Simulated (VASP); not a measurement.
# HgTe (F-43m) in VASP: further runs

Runs on HgTe. Level: PBE. Tasks: single point.

Everything below comes from runs of VASP 6.6.1. Logs are shortened: lines on timing, memory, paths and dates and some standing lists are left out, and cuts for length are marked.

## Step 1: The cell of the first run

Symmetry: F-43m, No. 216, cubic system. Conventional cell: a = 6.937 Å, b = 6.937 Å, c = 6.937 Å, α = 90.00°, β = 90.00°, γ = 90.00°. Hg (site symmetry -43m) has 4 Te at 3.00 Å within 4.0 Å. Te (site symmetry -43m) has 4 Hg at 3.00 Å within 4.0 Å.

## Step 2: Single point, PBE

File INCAR:

```
SYSTEM = HgTe
PREC = Accurate
ENCUT = 500
EDIFF = 1E-6
ISMEAR = 0
SIGMA = 0.05
LREAL = .False.
LASPH = .True.
NELM = 120
ALGO = Normal
ISIF = 2
LWAVE = .False.
LCHARG = .False.
GGA = PE
NBANDS = 16
GGA_COMPAT = .False.
```

File KPOINTS:

```
Automatic mesh
0
Gamma
  4 4 4
  0 0 0
```

File POSCAR:

```
HgTe
1.0
    0.0000000000      3.4686049472      3.4686049472
    3.4686049472      0.0000000000      3.4686049472
    3.4686049472      3.4686049472      0.0000000000
Hg Te
1 1
Direct
    0.0000000000      0.0000000000      0.0000000000
    0.2500000000      0.2500000000      0.2500000000
```

Potentials or basis: VASP PAW PBE potentials, release 64 (Hg, Te).

Command:

```sh
> cat potpaw_PBE.64/Hg/POTCAR potpaw_PBE.64/Te/POTCAR > POTCAR
> mpirun -np 1 vasp_std > vasp.out
```

OUTCAR:

```text
SYSTEM = HgTe
   PREC = Accurate
   ENCUT = 500
   EDIFF = 1E-6
   ISMEAR = 0
   LREAL = .False.
   LASPH = .True.
   NELM = 120
   ISIF = 2
   GGA = PE

 ion  position               nearest neighbor table
   1  0.000  0.000  0.000-   2 3.00   2 3.00   2 3.00   2 3.00
   2  0.250  0.250  0.250-   1 3.00   1 3.00   1 3.00   1 3.00

  LATTYP: Found a face centered cubic cell.
 ALAT       =     6.9372098944

  Lattice vectors:

 A1 = (   0.0000000000,   3.4686049472,   3.4686049472)
 A2 = (   3.4686049472,   0.0000000000,   3.4686049472)
 A3 = (   3.4686049472,   3.4686049472,   0.0000000000)

Analysis of symmetry for initial positions (statically):
=====================================================================
 Subroutine PRICEL returns:
 Original cell was already a primitive cell.

 Routine SETGRP: Setting up the symmetry group for a
 face centered cubic supercell.

 Subroutine GETGRP returns: Found 24 space group operations
 (whereof 24 operations were pure point group operations)
 out of a pool of 48 trial point group operations.

The static configuration has the point symmetry T_d .

Analysis of symmetry for dynamics (positions and initial velocities):
=====================================================================
 Subroutine PRICEL returns:
 Original cell was already a primitive cell.

 Routine SETGRP: Setting up the symmetry group for a
 face centered cubic supercell.

 Subroutine GETGRP returns: Found 24 space group operations
 (whereof 24 operations were pure point group operations)
 out of a pool of 48 trial point group operations.

The dynamic configuration has the point symmetry T_d .

 Subroutine INISYM returns: Found 24 space group operations
 (whereof 24 operations are pure point group operations),
 and found     1 'primitive' translations

----------------------------------------------------------------------------------------

                                     Primitive cell

  volume of cell :      83.4631

  direct lattice vectors                    reciprocal lattice vectors
     0.000000000  3.468604947  3.468604947    -0.144150172  0.144150172  0.144150172
     3.468604947  0.000000000  3.468604947     0.144150172 -0.144150172  0.144150172
     3.468604947  3.468604947  0.000000000     0.144150172  0.144150172 -0.144150172

  length of vectors
     4.905348159  4.905348159  4.905348159     0.249675422  0.249675422  0.249675422

  position of ions in fractional coordinates (direct lattice)
     0.000000000  0.000000000  0.000000000
     0.250000000  0.250000000  0.250000000

  ion indices of the primitive-cell ions
   primitive index   ion index
                 1           1
                 2           2

----------------------------------------------------------------------------------------

 KPOINTS: Automatic mesh

Automatic generation of k-mesh.
 Grid dimensions read from file:
 generate k-points for:    4    4    4

 Generating k-lattice:

  Cartesian coordinates                     Fractional coordinates (reciprocal lattice)
    -0.036037543  0.036037543  0.036037543     0.250000000  0.000000000  0.000000000
     0.036037543 -0.036037543  0.036037543     0.000000000  0.250000000  0.000000000
     0.036037543  0.036037543 -0.036037543     0.000000000  0.000000000  0.250000000

  Length of vectors
     0.062418855  0.062418855  0.062418855

  Shift w.r.t. Gamma in fractional coordinates (k-lattice)
     0.000000000  0.000000000  0.000000000

 Subroutine IBZKPT returns following result:
 ===========================================

 Found      8 irreducible k-points:

 Following reciprocal coordinates:
            Coordinates               Weight
  0.000000  0.000000  0.000000      1.000000
  0.250000  0.000000  0.000000      8.000000
  0.500000  0.000000  0.000000      4.000000
  0.250000  0.250000  0.000000      6.000000
  0.500000  0.250000  0.000000     24.000000
 -0.250000  0.250000  0.000000     12.000000
  0.500000  0.500000  0.000000      3.000000
 -0.250000  0.500000  0.250000      6.000000
   k-points           NKPTS =      8   k-points in BZ     NKDIM =      8   number of bands    NBANDS=     16
   number of dos      NEDOS =    301   number of ions     NIONS =      2
   total plane-waves  NPLWV =  46656
   dimension x,y,z NGX =    36 NGY =   36 NGZ =   36
   dimension x,y,z NGXF=    72 NGYF=   72 NGZF=   72
   ions per type =               1   1
   NGX,Y,Z   is equivalent  to a cutoff of  12.20, 12.20, 12.20 a.u.
   NGXF,Y,Z  is equivalent  to a cutoff of  24.40, 24.40, 24.40 a.u.
 SYSTEM =  HgTe
   PREC   = accura    normal or accurate (medium, high low for compatibility)
   ISTART =      0    job   : 0-new  1-cont  2-samecut
   ICHARG =      2    charge: 1-file 2-atom 10-const
   ISPIN  =      1    spin polarized calculation?
   LNONCOLLINEAR =      F non collinear calculations
   LSORBIT =      F    spin-orbit coupling
   LASPH  =      T    aspherical Exc in radial PAW
   ENCUT  =  500.0 eV  36.75 Ry    6.06 a.u.   8.94  8.94  8.94*2*pi/ulx,y,z
   NELM   =    120;   NELMIN=  2; NELMDL= -5     # of ELM steps
   EDIFF  = 0.1E-05   stopping-criterion for ELM
   LREAL  =      F    real-space projection
   EDIFFG = 0.1E-04   stopping-criterion for IOM
   NSW    =      0    number of steps for IOM
   IBRION =     -1    ionic relax: 0-MD 1-quasi-New 2-CG
   NFREE  =      0    steps in history (QN), initial steepest desc. (CG)
   ISIF   =      2    stress and relaxation
   ISYM   =      2    0-nonsym 1-usesym 2-fastsym
   POTIM  = 0.5000    time-step for ionic-motion
   TEBEG  =    0.0;   TEEND  =   0.0 temperature during run
   PSTRESS=    0.0 pullay stress
   NELECT =      18.0000    total number of electrons
   NUPDOWN=      -1.0000    fix difference up-down
   EMIN   =  10.00;   EMAX   =-10.00  energy-range for DOS
   EFERMI =   0.00;   METHOD = LEGACY
   ISMEAR =     0;   SIGMA  =   0.05  broadening in eV -4-tet -1-fermi 0-gaus
   EFERMI_NEDOS =   21; number of points for ismear=-14 and -15
   IALGO  =     38    algorithm
   IMIX   =      4    mixing-type and parameters
     AMIX     =   0.40;   BMIX     =  1.00
     AMIX_MAG =   1.60;   BMIX_MAG =  1.00
  volume/ion in A,a.u.               =      41.73       281.62
  Fermi-wavevector in a.u.,A,eV,Ry     =   0.981750  1.855238 13.113740  0.963833
  Thomas-Fermi vector in A             =   2.112780
   LORBIT       =      0    0 simple, 1 ext, 2 COOP (PROOUT), +10 PAW based schemes
   GGA     = PE    functional components
   LHFCALC =     F    Hartree Fock is set to
   AEXX    =    0.0000 exact exchange contribution
   IVDW    =     0    specifies the selected vdW correction
   LEPSILON=     F    determine dielectric tensor
   LRPA    =     F    only Hartree local field effects (RPA)
 non-spin polarized calculation
 Gauss-broadening in eV      SIGMA  =   0.05
  energy-cutoff  :      500.00
  volume of cell :       83.46
 maximum number of plane-waves:      2148
   NGX = 17   NGY = 17   NGZ = 17

 number of electron      17.9999998 magnetization

 Free energy of the ion-electron system (eV)
  ---------------------------------------------------
  ext. energy  EPLUGINS =         0.00000000
  ---------------------------------------------------
  free energy    TOTEN  =        -3.48751648 eV

  energy without entropy =       -3.48631130  energy(sigma->0) =       -3.48691389

 E-fermi :   1.1607     XC(G=0):  -7.7949

 val. band max:        1.1454218077   @ k =   0.0000   0.0000   0.0000
 cond. band min:       1.8140418432   @ k =   0.5000   0.0000   0.0000
 fundamental gap:      0.6686200355
 Fermi energy:         1.1606502817

 k-point     1 :       0.0000    0.0000    0.0000
  band No.  band energies     occupation
      1      -9.5716      2.00000
      2      -5.2241      2.00000
      3      -5.2241      2.00000
      4      -5.2241      2.00000
      5      -4.9163      2.00000
      6      -4.9163      2.00000
      7      -0.0452      2.00000
      8       1.1454      1.33333
      9       1.1454      1.33333
     10       1.1454      1.33333
     11       5.6598      0.00000
     12       5.6598      0.00000
     13       5.6598      0.00000
     14       7.6336      0.00000
     15      10.3703      0.00000
     16      10.3703      0.00000

 k-point     2 :       0.2500    0.0000    0.0000
  band No.  band energies     occupation
      1      -9.4051      2.00000
      2      -5.1830      2.00000
      3      -5.1830      2.00000
      4      -5.0875      2.00000
      5      -4.9159      2.00000
      6      -4.9159      2.00000
      7      -1.7894      2.00000
      8       0.8030      2.00000
      9       0.8030      2.00000
     10       1.8629      0.00000
     11       5.9051      0.00000
     12       6.1367      0.00000
     13       6.1367      0.00000
     14       9.0568      0.00000
     15       9.5868      0.00000
     16       9.5868      0.00000

 k-point     3 :       0.5000    0.0000    0.0000
  band No.  band energies     occupation
      1      -9.2271      2.00000
      2      -5.1505      2.00000
      3      -5.1505      2.00000
      4      -4.9043      2.00000
      5      -4.9043      2.00000
      6      -4.7336      2.00000
      7      -3.1342      2.00000
      8       0.5109      2.00000
      9       0.5109      2.00000
     10       1.8140      0.00000
     11       6.3096      0.00000
     12       6.3096      0.00000
     13       7.6123      0.00000
     14       8.8589      0.00000
     15      10.8591      0.00000
     16      10.8591      0.00000

 k-point     4 :       0.2500    0.2500    0.0000
  band No.  band energies     occupation
      1      -9.3488      2.00000
      2      -5.1340      2.00000
      3      -5.1340      2.00000
      4      -5.1260      2.00000
      5      -4.9261      2.00000
      6      -4.8984      2.00000
      7      -1.9085      2.00000
      8       0.3005      2.00000
      9       0.3005      2.00000
     10       2.7323      0.00000
     11       4.5184      0.00000
     12       7.1101      0.00000
     13       7.1101      0.00000
     14       7.9852      0.00000
     15      10.6541      0.00000
     16      10.7244      0.00000

 k-point     5 :       0.5000    0.2500    0.0000
  band No.  band energies     occupation
      1      -9.1699      2.00000
      2      -5.1150      2.00000
      3      -5.0891      2.00000
      4      -4.9685      2.00000
      5      -4.8966      2.00000
      6      -4.7192      2.00000
      7      -3.0204      2.00000
      8      -0.4965      2.00000
      9       0.0462      2.00000
     10       3.0734      0.00000
     11       5.2841      0.00000
     12       7.1289      0.00000
     13       7.4757      0.00000
     14       9.2557      0.00000
     15      11.0561      0.00000
     16      11.4139      0.00000

 k-point     6 :      -0.2500    0.2500    0.0000
  band No.  band energies     occupation
      1      -9.2299      2.00000
      2      -5.1322      2.00000
      3      -5.1276      2.00000
      4      -4.9339      2.00000
      5      -4.9237      2.00000
      6      -4.8238      2.00000
      7      -2.7084      2.00000
      8      -0.5132      2.00000
      9       0.4956      2.00000
     10       2.8997      0.00000
     11       6.0907      0.00000
     12       6.4439      0.00000
     13       6.7029      0.00000
     14       9.2407      0.00000
     15      10.0284      0.00000
     16      11.2971      0.00000

 k-point     7 :       0.5000    0.5000    0.0000
  band No.  band energies     occupation
      1      -9.1092      2.00000
      2      -5.0606      2.00000
      3      -5.0304      2.00000
      4      -5.0304      2.00000
      5      -4.8803      2.00000
      6      -4.6596      2.00000
      7      -3.2455      2.00000
      8      -0.3523      2.00000
      9      -0.3523      2.00000
     10       2.9802      0.00000
     11       4.1178      0.00000
     12       8.7053      0.00000
     13       9.1233      0.00000
     14       9.1233      0.00000
     15      11.2657      0.00000
     16      11.9089      0.00000

 k-point     8 :      -0.2500    0.5000    0.2500
  band No.  band energies     occupation
      1      -9.1096      2.00000
      2      -5.0785      2.00000
      3      -5.0720      2.00000
      4      -4.9448      2.00000
      5      -4.9222      2.00000
      6      -4.5846      2.00000
      7      -3.2500      2.00000
      8      -0.5982      2.00000
      9      -0.5725      2.00000
     10       3.6855      0.00000
     11       5.8807      0.00000
     12       6.2972      0.00000
     13       7.5122      0.00000
     14       9.5755      0.00000
     15      11.4358      0.00000
     16      11.6423      0.00000

------------------------ aborting loop because EDIFF is reached ----------------------------------------

  FORCE on cell =-STRESS in cart. coord.  units (eV):
  Direction    XX          YY          ZZ          XY          YZ          ZX
  --------------------------------------------------------------------------------------
  -------------------------------------------------------------------------------------
  Total       -1.4682664     -1.4682664     -1.4682664      0.0000000     -0.0000000      0.0000000
  in kB      -28.1851874    -28.1851874    -28.1851874      0.0000000     -0.0000000      0.0000000
  external PRESSURE =     -28.1851874 kB  Pullay stress =       0.0000000 kB

 VOLUME and BASIS-vectors are now :
 -----------------------------------------------------------------------------
  energy-cutoff  :      500.00
  volume of cell :       83.46
      direct lattice vectors                 reciprocal lattice vectors
     0.000000000  3.468604947  3.468604947    -0.144150172  0.144150172  0.144150172
     3.468604947  0.000000000  3.468604947     0.144150172 -0.144150172  0.144150172
     3.468604947  3.468604947  0.000000000     0.144150172  0.144150172 -0.144150172

 POSITION                                       TOTAL-FORCE (eV/Angst)
 -----------------------------------------------------------------------------------
      0.00000      0.00000      0.00000        -0.000000      0.000000      0.000000
      1.73430      1.73430      1.73430         0.000000     -0.000000     -0.000000
 -----------------------------------------------------------------------------------
    total drift:                                0.000000      0.000000     -0.000000

  FREE ENERGIE OF THE ION-ELECTRON SYSTEM (eV)
  ---------------------------------------------------
  free  energy   TOTEN  =        -3.4875164766 eV

  energy  without entropy=       -3.4863113022  energy(sigma->0) =       -3.48691389
```

Wall time 15 s (1 thread of Intel Xeon (Emerald Rapids), shared host); peak memory 0.2 GiB.

Results:

* Free energy: -3.4875 eV
* Pressure: -2.8 GPa
* Band gap on the k mesh: zero (filled and empty bands touch)

Caveat: the k points lie up to 0.39 Å⁻¹ apart; semilocal functionals underestimate gaps, and a narrow one can read as zero; spin-orbit coupling is left out, which moves the levels of the heavy elements.

## Step 3: Single point, PBE

This run uses another cell than the first one, of 36.94 Å³/atom.

File INCAR:

```
SYSTEM = HgTe
  PREC = Accurate
  ENCUT = 500
  EDIFF = 1E-6
  ISMEAR = 0
  SIGMA = 0.05
  LREAL = .False.
  LASPH = .True.
  NELM = 120
  ALGO = Normal
  ISIF = 2
  LWAVE = .False.
  LCHARG = .True.
  GGA = PE
  LELF = .True.
  LVHAR = .True.
  NBANDS = 16
  GGA_COMPAT = .False.
```

File KPOINTS:

```
regular mesh
0
Gamma
  4 4 4
  0 0 0
```

File POSCAR:

```
HgTe
1.0
    0.0000000000      3.3305145761      3.3305145761
    3.3305145761      0.0000000000      3.3305145761
    3.3305145761      3.3305145761      0.0000000000
Hg Te
1 1
Direct
    0.0000000000      0.0000000000      0.0000000000
    0.2500000000      0.2500000000      0.2500000000
```

Potentials or basis: VASP PAW PBE potentials, release 64 (Hg, Te).

Command:

```sh
> cat potpaw_PBE.64/Hg/POTCAR potpaw_PBE.64/Te/POTCAR > POTCAR
> mpirun -np 1 vasp_std > vasp.out
```

It took 22 s on 1 thread of Intel Xeon 8481C, shared host; peak memory 0.2 GiB.

Results (log left out):

- Free energy: -3.5747 eV
- Pressure: 0.3 GPa
- Band gap on the k mesh: zero (filled and empty bands touch)

Levels at points of the mesh, in eV from the Fermi level:
```
           k point  band 7  band 8  band 9  band 10  band 11  band 12
(0.00, 0.00, 0.00)   -0.96   -0.02   -0.02    -0.02     4.35     4.35
(0.50, 0.00, 0.00)   -4.95   -0.84   -0.84     0.67     5.08     5.08
(0.50, 0.50, 0.00)   -4.99   -1.93   -1.93     1.89     2.69     7.90
```

Caveat: the k points lie up to 0.41 Å⁻¹ apart; semilocal functionals underestimate gaps, and a narrow one can read as zero; spin-orbit coupling is left out, which moves the levels of the heavy elements.

The gap in the log of VASP goes by the Fermi energy; the results here count the filled bands.